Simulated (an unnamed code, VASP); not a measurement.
## Two plane-wave programs on FeO

```
Fe O
1.0
     1.51882    0.87689    2.51958
    -1.51882    0.87689    2.51958
     0.00000   -1.75378    2.51958
Fe O
1 1
Direct
  0.00000 0.00000 0.00000
  0.50000 0.50000 0.50000
```

Alike in both runs: task single point; functional RPBE; k mesh 5 × 5 × 5; occupations methfessel-paxton of order 1, width 0.05 eV; collinear spin.

|  | VASP | unnamed code |
| --- | --- | --- |
| version | VASP 6.6.1 | unnamed code |
| potentials or method | VASP PAW PBE potentials, release 64 (Fe, O), cutoff 600 eV | plane waves, PAW |
| valence electrons in the cell | 14 | 22 |

```tsv
	VASP	unnamed code	unnamed code less VASP
net moment per atom (μB)	2.00	2.01	+0.005
size of the moment on the site where the two differ most (μB)	3.63	3.47	-0.161
```

VASP's potentials were made for PBE, not for RPBE. Site moments also hang on the region over which each program counts them. With one functional, cell and mesh, what is left measures potentials, basis and numerics. VASP's potentials hold 14 valence electrons a cell and the unnamed code's 22, so a difference there can come from the potentials and not from the codes. The unnamed code's warnings: stability check not made.

The k mesh is coarse, so the values compare programs but aren't converged.
